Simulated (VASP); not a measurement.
# PaAgO2 (R-3m) in VASP: single point with PBE+U

Aim: the single point of PaAgO2 with PBE+U.

Program: VASP 6.6.1. These are calculated values, not measurements. Logs are shortened: lines on timing, memory, paths and dates and some standing lists are left out, and cuts for length are marked.

### Step 1. The cell of the first run

It takes space group R-3m (No. 166, trigonal). The conventional cell has a = 3.627 Å, b = 3.627 Å, c = 24.753 Å, α = 90.00°, β = 90.00°, γ = 120.00°. Ag (site symmetry -3m) has 6 Ag at 3.63 Å and 6 O at 3.81 Å and 6 Pa at 4.63 Å within 4.8 Å. Pa (site symmetry -3m) has 6 O at 2.30 Å within 3.0 Å. O (site symmetry 3m) has 3 Pa at 2.30 Å and 3 O at 2.82 Å within 3.0 Å.

### Step 2. Single point, PBE+U, collinear spin

Input file INCAR:

```
SYSTEM = PaAgO2
PREC = Accurate
ENCUT = 520
EDIFF = 1E-6
ISMEAR = 0
SIGMA = 0.05
LREAL = .FALSE.
LASPH = .TRUE.
NELM = 150
ALGO = Normal
ISIF = 2
LWAVE = .FALSE.
LCHARG = .TRUE.
ISPIN = 2
MAGMOM = 0 0.84 0 0
LORBIT = 11
LMAXMIX = 6
LDAU = .TRUE.
LDAUTYPE = 2
LDAUL = -1 3 -1
LDAUU = 0 3 0
LDAUJ = 0 0 0
LDAUPRINT = 1
GGA = PE
LELF = .TRUE.
LVHAR = .TRUE.
NBANDS = 30
```

Input file KPOINTS:

```
regular mesh
0
G
  6 6 6
  0 0 0
```

Input file POSCAR:

```
PaAgO2
1.0
    1.8133963597      1.0469648764      8.2508399038
   -1.8133963597      1.0469648764      8.2508399038
    0.0000000000     -2.0939297528      8.2508399038
Ag Pa O
1 1 2
Direct
    0.5000000000      0.5000000000      0.5000000000
    0.0000000000      0.0000000000      0.0000000000
    0.2950740354      0.2950740354      0.2950740354
    0.7049259646      0.7049259646      0.7049259646
```

Potentials or basis: VASP PAW PBE potentials, release 64 (Ag, Pa, O).

Run with:

```bash
$ cat potpaw_PBE.64/Ag/POTCAR potpaw_PBE.64/Pa/POTCAR potpaw_PBE.64/O/POTCAR > POTCAR
$ mpirun -np 1 vasp_std > vasp.out
```

OUTCAR:

```text
SYSTEM = PaAgO2
   PREC = Accurate
   ENCUT = 520
   EDIFF = 1E-6
   ISMEAR = 0
   LREAL = .FALSE.
   LASPH = .TRUE.
   NELM = 150
   ISIF = 2
   ISPIN = 2
   LORBIT = 11
   GGA = PE

 ion  position               nearest neighbor table
   1  0.500  0.500  0.500-
   2  0.000  0.000  0.000-   4 2.30   3 2.30   4 2.30   4 2.30   3 2.30   3 2.30
   3  0.295  0.295  0.295-   2 2.30   2 2.30   2 2.30
   4  0.705  0.705  0.705-   2 2.30   2 2.30   2 2.30

  LATTYP: Found a trigonal (rhomboedric) cell.
 ALAT       =     8.5123968968
 COS(alpha) =     0.9092363933

  Lattice vectors:

 A1 = (   1.8133963597,   1.0469648764,   8.2508399038)
 A2 = (  -1.8133963597,   1.0469648764,   8.2508399038)
 A3 = (   0.0000000000,  -2.0939297528,   8.2508399038)

Analysis of symmetry for initial positions (statically):
=====================================================================
 Subroutine PRICEL returns:
 Original cell was already a primitive cell.

 Routine SETGRP: Setting up the symmetry group for a
 trigonal (rhombohedral) supercell.

 Subroutine GETGRP returns: Found 12 space group operations
 (whereof 12 operations were pure point group operations)
 out of a pool of 12 trial point group operations.

The static configuration has the point symmetry D_3d.

Analysis of symmetry for dynamics (positions and initial velocities):
=====================================================================
 Subroutine PRICEL returns:
 Original cell was already a primitive cell.

 Routine SETGRP: Setting up the symmetry group for a
 trigonal (rhombohedral) supercell.

 Subroutine GETGRP returns: Found 12 space group operations
 (whereof 12 operations were pure point group operations)
 out of a pool of 12 trial point group operations.

The dynamic configuration has the point symmetry D_3d.

Analysis of structural, dynamic, and magnetic symmetry:
=====================================================================
 Subroutine PRICEL returns:
 Original cell was already a primitive cell.

 Routine SETGRP: Setting up the symmetry group for a
 trigonal (rhombohedral) supercell.

 Subroutine GETGRP returns: Found 12 space group operations
 (whereof 12 operations were pure point group operations)
 out of a pool of 12 trial point group operations.

The overall configuration has the point symmetry D_3d.

 Subroutine INISYM returns: Found 12 space group operations
 (whereof 12 operations are pure point group operations),
 and found     1 'primitive' translations

----------------------------------------------------------------------------------------

                                     Primitive cell

  volume of cell :      93.9884

  direct lattice vectors                    reciprocal lattice vectors
     1.813396360  1.046964876  8.250839904     0.275725711  0.159190313  0.040399927
    -1.813396360  1.046964876  8.250839904    -0.275725711  0.159190313  0.040399927
[... 130 lines left out ...]

atom =   2  type =  2  l = 3

 onsite density matrix

spin component  1

  0.3850 -0.0000 -0.0000  0.3523 -0.0000 -0.0000  0.0000
 -0.0000  0.0655 -0.0000  0.0000  0.0036  0.0000 -0.0000
 -0.0000 -0.0000  0.0254 -0.0000  0.0000  0.0036  0.0000
  0.3523  0.0000 -0.0000  0.6467 -0.0000 -0.0000  0.0000
 -0.0000  0.0036  0.0000 -0.0000  0.0254 -0.0000 -0.0000
 -0.0000  0.0000  0.0036 -0.0000 -0.0000  0.0655  0.0000
  0.0000 -0.0000  0.0000  0.0000 -0.0000  0.0000  0.0387

spin component  2

  0.0884 -0.0000 -0.0000 -0.0547 -0.0000  0.0000  0.0000
 -0.0000  0.0564  0.0000  0.0000  0.0029 -0.0000 -0.0000
 -0.0000  0.0000  0.0244  0.0000  0.0000  0.0029  0.0000
 -0.0547  0.0000  0.0000  0.0421 -0.0000 -0.0000  0.0000
 -0.0000  0.0029  0.0000 -0.0000  0.0244 -0.0000 -0.0000
  0.0000 -0.0000  0.0029 -0.0000 -0.0000  0.0564  0.0000
  0.0000 -0.0000  0.0000  0.0000 -0.0000  0.0000  0.0371

 occupancies and eigenvectors

  o =  0.0058  v =  0.0000  0.0000  0.0000  0.0000  0.0000  0.0000  0.0000  0.5528 -0.0000  0.0000  0.8333  0.0000  0.0000 -0.0000      0.0000  0.0000  0.0000  0.0000  0.0000  0.0000  0.0000  0.0000  0.0000  0.0000  0.0000  0.0000  0.0000  0.0000
  o =  0.0242  v =  0.0000  0.0000  0.0000  0.0000  0.0000  0.0000  0.0000 -0.0000 -0.0000 -0.9960  0.0000  0.0000  0.0888  0.0000      0.0000  0.0000  0.0000  0.0000  0.0000  0.0000  0.0000  0.0000  0.0000  0.0000  0.0000  0.0000  0.0000  0.0000
  o =  0.0242  v =  0.0000  0.0000  0.0000  0.0000  0.0000  0.0000  0.0000 -0.0000 -0.0888  0.0000 -0.0000  0.9960 -0.0000  0.0000      0.0000  0.0000  0.0000  0.0000  0.0000  0.0000  0.0000  0.0000  0.0000  0.0000  0.0000  0.0000  0.0000  0.0000
  o =  0.0251  v =  0.0000  0.0000  0.9961 -0.0000 -0.0000 -0.0882 -0.0000  0.0000  0.0000  0.0000  0.0000  0.0000  0.0000  0.0000      0.0000  0.0000  0.0000  0.0000  0.0000  0.0000  0.0000  0.0000  0.0000  0.0000  0.0000  0.0000  0.0000  0.0000
  o =  0.0251  v = -0.0000  0.0882 -0.0000  0.0000 -0.9961  0.0000 -0.0000  0.0000  0.0000  0.0000  0.0000  0.0000  0.0000  0.0000      0.0000  0.0000  0.0000  0.0000  0.0000  0.0000  0.0000  0.0000  0.0000  0.0000  0.0000  0.0000  0.0000  0.0000
  o =  0.0371  v =  0.0000  0.0000  0.0000  0.0000  0.0000  0.0000  0.0000  0.0000  0.0000  0.0000 -0.0000 -0.0000 -0.0000  1.0000      0.0000  0.0000  0.0000  0.0000  0.0000  0.0000  0.0000  0.0000  0.0000  0.0000  0.0000  0.0000  0.0000  0.0000
  o =  0.0387  v =  0.0000  0.0000  0.0000 -0.0000 -0.0000 -0.0000  1.0000  0.0000  0.0000  0.0000  0.0000  0.0000  0.0000  0.0000      0.0000  0.0000  0.0000  0.0000  0.0000  0.0000  0.0000  0.0000  0.0000  0.0000  0.0000  0.0000  0.0000  0.0000
  o =  0.0567  v =  0.0000  0.0000  0.0000  0.0000  0.0000  0.0000  0.0000 -0.0000 -0.0000  0.0888 -0.0000 -0.0000  0.9960  0.0000      0.0000  0.0000  0.0000  0.0000  0.0000  0.0000  0.0000  0.0000  0.0000  0.0000  0.0000  0.0000  0.0000  0.0000
  o =  0.0567  v =  0.0000  0.0000  0.0000  0.0000  0.0000  0.0000  0.0000 -0.0000  0.9960  0.0000  0.0000  0.0888  0.0000 -0.0000      0.0000  0.0000  0.0000  0.0000  0.0000  0.0000  0.0000  0.0000  0.0000  0.0000  0.0000  0.0000  0.0000  0.0000
  o =  0.0658  v = -0.0000  0.0007  0.0882  0.0000  0.0001  0.9961 -0.0000  0.0000  0.0000  0.0000  0.0000  0.0000  0.0000  0.0000      0.0000  0.0000  0.0000  0.0000  0.0000  0.0000  0.0000  0.0000  0.0000  0.0000  0.0000  0.0000  0.0000  0.0000
  o =  0.0658  v =  0.0000  0.9961 -0.0001 -0.0000  0.0882 -0.0007 -0.0000  0.0000  0.0000  0.0000  0.0000  0.0000  0.0000  0.0000      0.0000  0.0000  0.0000  0.0000  0.0000  0.0000  0.0000  0.0000  0.0000  0.0000  0.0000  0.0000  0.0000  0.0000
  o =  0.1247  v =  0.0000  0.0000  0.0000  0.0000  0.0000  0.0000  0.0000 -0.8333  0.0000  0.0000  0.5528 -0.0000 -0.0000 -0.0000      0.0000  0.0000  0.0000  0.0000  0.0000  0.0000  0.0000  0.0000  0.0000  0.0000  0.0000  0.0000  0.0000  0.0000
  o =  0.1401  v =  0.8210 -0.0000 -0.0000 -0.5709 -0.0000  0.0000  0.0000  0.0000  0.0000  0.0000  0.0000  0.0000  0.0000  0.0000      0.0000  0.0000  0.0000  0.0000  0.0000  0.0000  0.0000  0.0000  0.0000  0.0000  0.0000  0.0000  0.0000  0.0000
  o =  0.8916  v = -0.5709 -0.0000  0.0000 -0.8210  0.0000  0.0000  0.0000  0.0000  0.0000  0.0000  0.0000  0.0000  0.0000  0.0000      0.0000  0.0000  0.0000  0.0000  0.0000  0.0000  0.0000  0.0000  0.0000  0.0000  0.0000  0.0000  0.0000  0.0000

 number of electron      35.9999998 magnetization       0.9443061

 Free energy of the ion-electron system (eV)
  ---------------------------------------------------
  ext. energy  EPLUGINS =         0.00000000
  ---------------------------------------------------
  free energy    TOTEN  =       -29.11068833 eV

  energy without entropy =      -29.10840782  energy(sigma->0) =      -29.10954808

 E-fermi :   4.0118     XC(G=0):  -8.8981

 val. band max:        3.9719283760   @ k =   0.5000   0.5000   0.1667
 cond. band min:       4.0224256480   @ k =  -0.3333   0.3333   0.0000
 fundamental gap:      0.0504972720
 Fermi energy:         4.0117847409

 spin component 1

 k-point     1 :       0.0000    0.0000    0.0000
  band No.  band energies     occupation
      1     -38.0023      1.00000
      2     -16.5428      1.00000
      3     -14.8527      1.00000
      4     -14.0168      1.00000
      5     -14.0168      1.00000
      6     -11.7589      1.00000
[... 1577 lines left out ...]
     29       9.3588      0.00000
     30      10.3164      0.00000

 [... further k-points ...]

------------------------ aborting loop because EDIFF is reached ----------------------------------------

  FORCE on cell =-STRESS in cart. coord.  units (eV):
  Direction    XX          YY          ZZ          XY          YZ          ZX
  --------------------------------------------------------------------------------------
  -------------------------------------------------------------------------------------
  Total        0.6335125      0.6335125      0.3193285      0.0000000      0.0000000      0.0000000
  in kB       10.7991980     10.7991980      5.4434473      0.0000000      0.0000000      0.0000000
  external PRESSURE =       9.0139478 kB  Pullay stress =       0.0000000 kB

 VOLUME and BASIS-vectors are now :
 -----------------------------------------------------------------------------
  energy-cutoff  :      520.00
  volume of cell :       93.99
      direct lattice vectors                 reciprocal lattice vectors
     1.813396360  1.046964876  8.250839904     0.275725711  0.159190313  0.040399927
    -1.813396360  1.046964876  8.250839904    -0.275725711  0.159190313  0.040399927
     0.000000000 -2.093929753  8.250839904     0.000000000 -0.318380627  0.040399927

 POSITION                                       TOTAL-FORCE (eV/Angst)
 -----------------------------------------------------------------------------------
      0.00000      0.00000     12.37626         0.000000      0.000000      0.000000
      0.00000      0.00000      0.00000         0.000000     -0.000000      0.000000
      0.00000      0.00000      7.30383         0.000000     -0.000000     -0.072025
      0.00000      0.00000     17.44869         0.000000      0.000000      0.072025
 -----------------------------------------------------------------------------------
    total drift:                               -0.000000      0.000000     -0.000000

  FREE ENERGIE OF THE ION-ELECTRON SYSTEM (eV)
  ---------------------------------------------------
  free  energy   TOTEN  =       -29.1106883340 eV

  energy  without entropy=      -29.1084078171  energy(sigma->0) =      -29.10954808

 total charge

# of ion       s       p       d       f       tot
--------------------------------------------------
    1        0.337   0.039   9.278   0.000   9.654
    2        2.136   6.008   1.040   1.560  10.744
    3        1.577   3.464   0.000   0.000   5.041
    4        1.577   3.464   0.000   0.000   5.041
--------------------------------------------------
tot          5.627  12.974  10.318   1.560  30.480

 magnetization (x)

# of ion       s       p       d       f       tot
--------------------------------------------------
    1       -0.000   0.000   0.000   0.000   0.001
    2        0.013   0.014   0.015   0.920   0.962
    3       -0.001  -0.021   0.000   0.000  -0.022
    4       -0.001  -0.021   0.000   0.000  -0.022
--------------------------------------------------
tot          0.011  -0.028   0.015   0.920   0.918
```

Run time: 15 min. Hardware: 1 thread of Intel Xeon Platinum 8488C (Sapphire Rapids), shared host; peak memory 0.83 GiB.

What came out:

```
Free energy                                           : -29.1107 eV
Pressure                                              : 0.9 GPa
Largest force                                         : 0.072 eV/Å
Net moment                                            : 0.94 μB per cell
Site moments                                          : Ag +0.00; Pa +0.96; O -0.02 μB
Valence electrons inside the program's atomic spheres : Ag 9.65; Pa 10.74; O 5.04
```

Forces on the atoms (eV/Å):
```
Ag   0.000  0.000  0.000
Pa   0.000  0.000  0.000
O    0.000  0.000 -0.072
O    0.000  0.000  0.072
```

Stress tensor (GPa, compression positive):
```
1.08 0.00 0.00
0.00 1.08 0.00
0.00 0.00 0.54
```

Levels at points of the mesh, in eV from the Fermi level:
Spin up:
```tsv
k point	band 17	band 18	band 19	band 20	band 21	band 22
(0.00, 0.00, 0.00)	-2.86	-1.99	-0.55	2.69	3.10	3.10
(0.50, 0.00, 0.00)	-2.66	-0.05	1.53	1.91	2.36	2.47
(0.50, 0.50, 0.00)	-2.66	-0.07	1.59	2.08	2.24	2.36
(0.50, 0.50, 0.50)	-2.85	-1.86	-0.39	1.39	3.10	3.10
```
Spin down:
```
           k point  band 16  band 17  band 18  band 19  band 20  band 21
(0.00, 0.00, 0.00)    -2.86    -2.86    -1.98     2.47     3.35     3.38
(0.50, 0.00, 0.00)    -2.84    -2.65     1.59     1.99     2.71     2.76
(0.50, 0.50, 0.00)    -2.90    -2.65     1.63     2.11     2.48     2.71
(0.50, 0.50, 0.50)    -2.85    -2.85    -1.75     1.51     3.16     3.38
```

Eigenvalues of the final occupation matrices:
```
    site  spin  trace                         eigenvalues
site 2 f     1   1.25  0.03 0.03 0.04 0.07 0.07 0.14 0.89
site 2 f     2   0.33  0.01 0.02 0.02 0.04 0.06 0.06 0.12
```

Caveat: spin-orbit coupling is left out, which moves the levels of the heavy elements.
